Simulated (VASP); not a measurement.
# InCuO: single point with PBE

Crystal: InCuO.

```
CELL_PARAMETERS angstrom
3.48848 0.00000 0.00000
0.00000 3.48848 0.00000
0.00000 0.00000 2.56674
ATOMIC_POSITIONS crystal
In 0.50000 0.50000 0.50000
Cu 0.00000 0.00000 0.00000
O 0.00000 0.00000 0.50000
```

The cell was generated, and may not be a known phase.

```json
{
 "Program": "VASP 6.6.1",
 "Task": "single point",
 "Functional": "PBE",
 "Potentials or basis": "VASP PAW PBE potentials, release 64 (In_d, Cu, O)",
 "Cutoff": "520 eV",
 "k mesh": "6 × 6 × 6",
 "Occupations": "gaussian, width 0.1 eV",
 "Spin": "collinear spin",
 "Starting moments": "[0.0, 1.0, 0.0] μB"
}
```

- Pressure: 256.9 GPa
- Band gap on the k mesh: zero (filled and empty bands overlap)
- Net moment: 0.00 μB per cell

Stress tensor (GPa, compression positive):
```
 71.65   0.00   0.00
  0.00  71.65   0.00
  0.00   0.00 627.50
```

Levels at points of the mesh, in eV from the Fermi level:
Spin up:
| k point | band 12 | band 13 | band 14 | band 15 | band 16 | band 17 | band 18 | band 19 |
| --- | --- | --- | --- | --- | --- | --- | --- | --- |
| (0.00, 0.00, 0.00) | -7.32 | -6.67 | -6.19 | -2.17 | 3.00 | 3.00 | 4.46 | 11.15 |
| (0.50, 0.00, 0.00) | -7.34 | -6.73 | -6.18 | -4.45 | 0.83 | 3.11 | 7.53 | 10.73 |
| (0.50, 0.50, 0.00) | -7.35 | -6.08 | -6.01 | -4.02 | -0.58 | -0.58 | 9.93 | 15.41 |
| (0.00, 0.00, 0.50) | -6.14 | -2.64 | -0.14 | -0.14 | 2.19 | 6.38 | 6.38 | 7.89 |
| (0.50, 0.00, 0.50) | -4.62 | -4.04 | -1.87 | 0.14 | 1.56 | 2.25 | 7.00 | 7.05 |
| (0.50, 0.50, 0.50) | -3.29 | -0.99 | -0.92 | -0.92 | 0.01 | 1.37 | 1.37 | 5.11 |
Spin down:
| k point | band 12 | band 13 | band 14 | band 15 | band 16 | band 17 | band 18 | band 19 |
| --- | --- | --- | --- | --- | --- | --- | --- | --- |
| (0.00, 0.00, 0.00) | -7.32 | -6.67 | -6.19 | -2.17 | 3.00 | 3.00 | 4.46 | 11.15 |
| (0.50, 0.00, 0.00) | -7.34 | -6.73 | -6.18 | -4.45 | 0.83 | 3.11 | 7.53 | 10.73 |
| (0.50, 0.50, 0.00) | -7.35 | -6.08 | -6.01 | -4.02 | -0.58 | -0.58 | 9.93 | 15.41 |
| (0.00, 0.00, 0.50) | -6.14 | -2.64 | -0.14 | -0.14 | 2.18 | 6.38 | 6.38 | 7.89 |
| (0.50, 0.00, 0.50) | -4.62 | -4.04 | -1.87 | 0.14 | 1.56 | 2.25 | 7.00 | 7.05 |
| (0.50, 0.50, 0.50) | -3.29 | -0.99 | -0.92 | -0.92 | 0.01 | 1.37 | 1.37 | 5.11 |

Wall time 30 s on 1 thread of Intel(R) Xeon(R) 6975P-C (Granite Rapids), with other jobs on the host, peak memory 0.19 GiB.

Caveat: the k points lie up to 0.41 Å⁻¹ apart, too coarse for converged energies and pressures of a metal; atoms lie so close that the PAW spheres overlap strongly, which falsifies energies and pressures; spin-orbit coupling is left out, which moves the levels of the heavy elements. With open d or f shells a metallic result of PBE can be an artefact of self-interaction; +U or a hybrid may open a gap.
